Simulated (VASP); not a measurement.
# TiW2N3 (R32) in VASP: single point with PBE

Aim: the single point of TiW2N3 with PBE.

Everything below comes from runs of VASP 6.6.1. Logs are shortened: lines on timing, memory, paths and dates and some standing lists are left out, and cuts for length are marked.

## 1. The cell of the first run

Symmetry: R32, No. 155, trigonal system. Conventional cell: a = 4.968 Å, b = 4.968 Å, c = 8.442 Å, α = 90.00°, β = 90.00°, γ = 120.00°. Ti (site symmetry 32) has 6 N at 2.17 Å and 8 W at 2.79 to 2.87 Å within 2.9 Å. Within 2.9 Å of W (site symmetry 3) lie 6 N at 2.16 to 2.19 Å and 4 Ti at 2.79 to 2.87 Å and 4 W at 2.85 to 2.87 Å. N (site symmetry 2) has 4 W at 2.16 to 2.19 Å and 2 Ti at 2.17 Å and 8 N at 2.81 to 2.87 Å within 2.9 Å.

## 2. Single point, PBE

INCAR reads:

```
  PREC = Accurate
  ENCUT = 520
  EDIFF = 1E-6
  ISMEAR = 0
  SIGMA = 0.1
  LREAL = F
  LASPH = T
  NELM = 100
  ALGO = Normal
  ISIF = 2
  LWAVE = F
  LCHARG = F
  GGA = PE
  NBANDS = 36
```

KPOINTS reads:

```
Automatic mesh
0
Gamma
  12 12 12
```

POSCAR reads:

```
TiW2N3
1.0
    2.4837741419      1.4340076695      2.8139993005
   -2.4837741419      1.4340076695      2.8139993005
    0.0000000000     -2.8680153389      2.8139993005
Ti W N
1 2 3
Direct
    0.5000000000      0.5000000000      0.5000000000
    0.1689173193      0.1689173193      0.1689173193
    0.8310826807      0.8310826807      0.8310826807
    0.6660009570      0.0000000000      0.3339990430
    0.0000000000      0.3339990430      0.6660009570
    0.3339990430      0.6660009570      0.0000000000
```

Potentials or basis: VASP PAW PBE potentials, release 64 (Ti_sv, W_sv, N).

Command:

```bash
$ cat potpaw_PBE.64/Ti_sv/POTCAR potpaw_PBE.64/W_sv/POTCAR potpaw_PBE.64/N/POTCAR > POTCAR
$ mpirun -np 1 vasp_std > vasp.out
```

OUTCAR:

```text
PREC = Accurate
   ENCUT = 520
   EDIFF = 1E-6
   ISMEAR = 0
   LREAL = F
   LASPH = T
   NELM = 100
   ISIF = 2
   GGA = PE

 ion  position               nearest neighbor table
   1  0.500  0.500  0.500-   5 2.17   4 2.17   6 2.17   6 2.17   4 2.17   5 2.17   2 2.79   3 2.79
                             3 2.87   2 2.87   3 2.87   2 2.87   3 2.87   2 2.87
   2  0.169  0.169  0.169-   4 2.16   5 2.16   6 2.16   6 2.19   5 2.19   4 2.19   1 2.79   3 2.85
                             1 2.87   1 2.87   1 2.87   3 2.87   3 2.87   3 2.87
   3  0.831  0.831  0.831-   5 2.16   4 2.16   6 2.16   6 2.19   4 2.19   5 2.19   1 2.79   2 2.85
                             1 2.87   1 2.87   1 2.87   2 2.87   2 2.87   2 2.87
   4  0.666  0.000  0.334-   2 2.16   3 2.16   1 2.17   1 2.17   3 2.19   2 2.19
   5  0.000  0.334  0.666-   3 2.16   2 2.16   1 2.17   1 2.17   2 2.19   3 2.19
   6  0.334  0.666  0.000-   2 2.16   3 2.16   1 2.17   1 2.17   2 2.19   3 2.19

  LATTYP: Found a trigonal (rhomboedric) cell.
 ALAT       =     4.0179726290
 COS(alpha) =     0.2357415475

  Lattice vectors:

 A1 = (   2.4837741419,   1.4340076695,   2.8139993005)
 A2 = (  -2.4837741419,   1.4340076695,   2.8139993005)
 A3 = (   0.0000000000,  -2.8680153389,   2.8139993005)

Analysis of symmetry for initial positions (statically):
=====================================================================
 Subroutine PRICEL returns:
 Original cell was already a primitive cell.

 Routine SETGRP: Setting up the symmetry group for a
 trigonal (rhombohedral) supercell.

 Subroutine GETGRP returns: Found  6 space group operations
 (whereof  6 operations were pure point group operations)
 out of a pool of 12 trial point group operations.

The static configuration has the point symmetry D_3 .

Analysis of symmetry for dynamics (positions and initial velocities):
=====================================================================
 Subroutine PRICEL returns:
 Original cell was already a primitive cell.

 Routine SETGRP: Setting up the symmetry group for a
 trigonal (rhombohedral) supercell.

 Subroutine GETGRP returns: Found  6 space group operations
 (whereof  6 operations were pure point group operations)
 out of a pool of 12 trial point group operations.

The dynamic configuration has the point symmetry D_3 .

 Subroutine INISYM returns: Found  6 space group operations
 (whereof  6 operations are pure point group operations),
 and found     1 'primitive' translations

----------------------------------------------------------------------------------------

                                     Primitive cell

  volume of cell :      60.1366

  direct lattice vectors                    reciprocal lattice vectors
     2.483774142  1.434007669  2.813999300     0.201306549  0.116224390  0.118455372
    -2.483774142  1.434007669  2.813999300    -0.201306549  0.116224390  0.118455372
     0.000000000 -2.868015339  2.813999300     0.000000000 -0.232448780  0.118455372

  length of vectors
     4.017972629  4.017972629  4.017972629     0.260890993  0.260890993  0.260890993

  position of ions in fractional coordinates (direct lattice)
     0.500000000  0.500000000  0.500000000
     0.168917319  0.168917319  0.168917319
     0.831082681  0.831082681  0.831082681
     0.666000957  0.000000000  0.333999043
     0.000000000  0.333999043  0.666000957
     0.333999043  0.666000957  0.000000000

  ion indices of the primitive-cell ions
   primitive index   ion index
                 1           1
                 2           2
                 3           3
                 4           4
                 5           5
                 6           6

----------------------------------------------------------------------------------------

 KPOINTS: Automatic mesh

Automatic generation of k-mesh.
 Grid dimensions read from file:
 generate k-points for:   12   12   12

 Generating k-lattice:

  Cartesian coordinates                     Fractional coordinates (reciprocal lattice)
     0.016775546  0.009685366  0.009871281     0.083333333  0.000000000  0.000000000
    -0.016775546  0.009685366  0.009871281     0.000000000  0.083333333  0.000000000
     0.000000000 -0.019370732  0.009871281    -0.000000000 -0.000000000  0.083333333

  Length of vectors
     0.021740916  0.021740916  0.021740916

  Shift w.r.t. Gamma in fractional coordinates (k-lattice)
     0.000000000  0.000000000  0.000000000

 Subroutine IBZKPT returns following result:
 ===========================================

 Found    189 irreducible k-points:

 Following reciprocal coordinates:
            Coordinates               Weight
  0.000000  0.000000  0.000000      1.000000
  0.083333  0.000000  0.000000      6.000000
  0.166667  0.000000  0.000000      6.000000
  0.250000  0.000000  0.000000      6.000000
  0.333333  0.000000 -0.000000      6.000000
  0.416667  0.000000  0.000000      6.000000
[... 16 lines left out ...]
  0.500000  0.166667  0.000000     12.000000
 -0.416667  0.166667 -0.000000     12.000000
 [... further k-points ...]
   k-points           NKPTS =    189   k-points in BZ     NKDIM =    189   number of bands    NBANDS=     36
   number of dos      NEDOS =    301   number of ions     NIONS =      6
   total plane-waves  NPLWV =  27000
   dimension x,y,z NGX =    30 NGY =   30 NGZ =   30
   dimension x,y,z NGXF=    60 NGYF=   60 NGZF=   60
   ions per type =               1   2   3
   NGX,Y,Z   is equivalent  to a cutoff of  12.41, 12.41, 12.41 a.u.
   NGXF,Y,Z  is equivalent  to a cutoff of  24.83, 24.83, 24.83 a.u.
 SYSTEM =  unknown system
   PREC   = accura    normal or accurate (medium, high low for compatibility)
   ISTART =      0    job   : 0-new  1-cont  2-samecut
   ICHARG =      2    charge: 1-file 2-atom 10-const
   ISPIN  =      1    spin polarized calculation?
   LNONCOLLINEAR =      F non collinear calculations
   LSORBIT =      F    spin-orbit coupling
   LASPH  =      T    aspherical Exc in radial PAW
   ENCUT  =  520.0 eV  38.22 Ry    6.18 a.u.   7.47  7.47  7.47*2*pi/ulx,y,z
   NELM   =    100;   NELMIN=  2; NELMDL= -5     # of ELM steps
   EDIFF  = 0.1E-05   stopping-criterion for ELM
   LREAL  =      F    real-space projection
   EDIFFG = 0.1E-04   stopping-criterion for IOM
   NSW    =      0    number of steps for IOM
   IBRION =     -1    ionic relax: 0-MD 1-quasi-New 2-CG
   NFREE  =      0    steps in history (QN), initial steepest desc. (CG)
   ISIF   =      2    stress and relaxation
   ISYM   =      2    0-nonsym 1-usesym 2-fastsym
   POTIM  = 0.5000    time-step for ionic-motion
   TEBEG  =    0.0;   TEEND  =   0.0 temperature during run
   PSTRESS=    0.0 pullay stress
   NELECT =      55.0000    total number of electrons
   NUPDOWN=      -1.0000    fix difference up-down
   EMIN   =  10.00;   EMAX   =-10.00  energy-range for DOS
   EFERMI =   0.00;   METHOD = LEGACY
   ISMEAR =     0;   SIGMA  =   0.10  broadening in eV -4-tet -1-fermi 0-gaus
   EFERMI_NEDOS =   21; number of points for ismear=-14 and -15
   IALGO  =     38    algorithm
   IMIX   =      4    mixing-type and parameters
     AMIX     =   0.40;   BMIX     =  1.00
     AMIX_MAG =   1.60;   BMIX_MAG =  1.00
  volume/ion in A,a.u.               =      10.02        67.64
  Fermi-wavevector in a.u.,A,eV,Ry     =   1.589094  3.002951 34.357680  2.525218
  Thomas-Fermi vector in A             =   2.687996
   LORBIT       =      0    0 simple, 1 ext, 2 COOP (PROOUT), +10 PAW based schemes
   GGA     = PE    functional components
   LHFCALC =     F    Hartree Fock is set to
   AEXX    =    0.0000 exact exchange contribution
   IVDW    =     0    specifies the selected vdW correction
   LEPSILON=     F    determine dielectric tensor
   LRPA    =     F    only Hartree local field effects (RPA)
 non-spin polarized calculation
 Gauss-broadening in eV      SIGMA  =   0.10
  energy-cutoff  :      520.00
  volume of cell :       60.14
 maximum number of plane-waves:      1642
 NGX is ok and might be reduce to    30
   NGX = 15   NGY = 15   NGZ = 15

 number of electron      55.0000014 magnetization

 Free energy of the ion-electron system (eV)
  ---------------------------------------------------
  ext. energy  EPLUGINS =         0.00000000
  ---------------------------------------------------
  free energy    TOTEN  =       -63.42578311 eV

  energy without entropy =      -63.41431522  energy(sigma->0) =      -63.42004917

 E-fermi :  12.5193     XC(G=0): -13.6141

 val. band max:       12.5103387751   @ k =  -0.3333  -0.4167   0.0833
 cond. band min:      12.5194639457   @ k =  -0.4167   0.5000   0.1667
 fundamental gap:      0.0091251705
 Fermi energy:        12.5192751434

 k-point     1 :       0.0000    0.0000    0.0000
  band No.  band energies     occupation
      1     -63.1760      2.00000
      2     -63.1056      2.00000
      3     -45.2239      2.00000
      4     -27.7113      2.00000
      5     -27.5179      2.00000
      6     -27.5179      2.00000
[... 28 lines left out ...]
     35      15.2268      0.00000
     36      15.2268      0.00000

 k-point     2 :       0.0833    0.0000    0.0000
  band No.  band energies     occupation
      1     -63.1751      2.00000
      2     -63.1065      2.00000
      3     -45.2239      2.00000
      4     -27.7148      2.00000
      5     -27.5204      2.00000
      6     -27.5157      2.00000
[... 28 lines left out ...]
     35      15.1731      0.00000
     36      15.2116      0.00000

 k-point     3 :       0.1667    0.0000    0.0000
  band No.  band energies     occupation
      1     -63.1725      2.00000
      2     -63.1090      2.00000
      3     -45.2239      2.00000
      4     -27.7241      2.00000
      5     -27.5261      2.00000
      6     -27.5104      2.00000
[... 28 lines left out ...]
     35      15.2194      0.00000
     36      15.5660      0.00000
[... 742 lines left out ...]
 k-point    23 :       0.5000    0.1667    0.0000
  band No.  band energies     occupation
      1     -63.1559      2.00000
      2     -63.1250      2.00000
      3     -45.2235      2.00000
      4     -27.7726      2.00000
      5     -27.5769      2.00000
      6     -27.4598      2.00000
[... 28 lines left out ...]
     35      15.3707      0.00000
     36      15.7963      0.00000

 k-point    24 :      -0.4167    0.1667   -0.0000
  band No.  band energies     occupation
      1     -63.1556      2.00000
      2     -63.1254      2.00000
      3     -45.2236      2.00000
      4     -27.7692      2.00000
      5     -27.5753      2.00000
      6     -27.4614      2.00000
[... 28 lines left out ...]
     35      15.4239      0.00000
     36      15.7784      0.00000

 [... further k-points ...]

------------------------ aborting loop because EDIFF is reached ----------------------------------------

  FORCE on cell =-STRESS in cart. coord.  units (eV):
  Direction    XX          YY          ZZ          XY          YZ          ZX
  --------------------------------------------------------------------------------------
  -------------------------------------------------------------------------------------
  Total        0.3821222      0.3821222      0.5170502      0.0000000      0.0000000      0.0000000
  in kB       10.1806154     10.1806154     13.7754074      0.0000000      0.0000000      0.0000000
  external PRESSURE =      11.3788794 kB  Pullay stress =       0.0000000 kB

 VOLUME and BASIS-vectors are now :
 -----------------------------------------------------------------------------
  energy-cutoff  :      520.00
  volume of cell :       60.14
      direct lattice vectors                 reciprocal lattice vectors
     2.483774142  1.434007669  2.813999300     0.201306549  0.116224390  0.118455372
    -2.483774142  1.434007669  2.813999300    -0.201306549  0.116224390  0.118455372
     0.000000000 -2.868015339  2.813999300     0.000000000 -0.232448780  0.118455372

 POSITION                                       TOTAL-FORCE (eV/Angst)
 -----------------------------------------------------------------------------------
      0.00000      0.00000      4.22100        -0.000000     -0.000000      0.000000
      0.00000      0.00000      1.42600        -0.000000      0.000000      0.008050
      0.00000      0.00000      7.01600        -0.000000     -0.000000     -0.008050
      1.65420     -0.00286      2.81400        -0.009249     -0.016019      0.000000
     -0.82958     -1.43114      2.81400        -0.009249      0.016019      0.000000
     -0.82462      1.43401      2.81400         0.018498     -0.000000      0.000000
 -----------------------------------------------------------------------------------
    total drift:                               -0.000000     -0.000000      0.000000

  FREE ENERGIE OF THE ION-ELECTRON SYSTEM (eV)
  ---------------------------------------------------
  free  energy   TOTEN  =       -63.4257831098 eV

  energy  without entropy=      -63.4143152221  energy(sigma->0) =      -63.42004917
```

It took 6.3 min on 1 thread of Intel Xeon Platinum 8375C at 2.90GHz (Ice Lake), shared host; peak memory 0.45 GiB.

What came out:

```yaml
Free_energy: -63.4258 eV
Pressure: 1.1 GPa
Largest_force: 0.018 eV/Å
Band_gap_on_the_k_mesh: zero (an odd number of electrons rules out a gap without spin polarisation)
```

Forces on the atoms (eV/Å):
```
Ti   0.000  0.000  0.000
W    0.000  0.000  0.008
W    0.000  0.000 -0.008
N   -0.009 -0.016  0.000
N   -0.009  0.016  0.000
N    0.018  0.000  0.000
```

Stress tensor (GPa, compression positive):
```
1.02 0.00 0.00
0.00 1.02 0.00
0.00 0.00 1.38
```

Levels at points of the mesh, in eV from the Fermi level:
| k point | band 23 | band 24 | band 25 | band 26 | band 27 | band 28 | band 29 | band 30 | band 31 | band 32 |
| --- | --- | --- | --- | --- | --- | --- | --- | --- | --- | --- |
| (0.00, 0.00, 0.00) | -5.43 | -5.06 | -3.73 | -1.63 | -1.63 | 1.80 | 1.80 | 1.89 | 1.92 | 2.19 |
| (0.50, 0.00, 0.00) | -5.15 | -5.01 | -3.27 | -2.72 | -1.47 | -0.19 | 0.15 | 1.74 | 1.75 | 2.53 |
| (0.50, 0.50, 0.00) | -5.34 | -4.47 | -4.05 | -2.68 | -2.52 | 0.36 | 0.68 | 1.09 | 1.82 | 1.85 |
| (0.50, 0.50, 0.50) | -4.52 | -4.52 | -2.10 | -2.10 | -1.02 | -1.02 | 0.57 | 0.73 | 1.23 | 1.52 |

Caveat: spin-orbit coupling is left out, which moves the levels of the heavy elements.
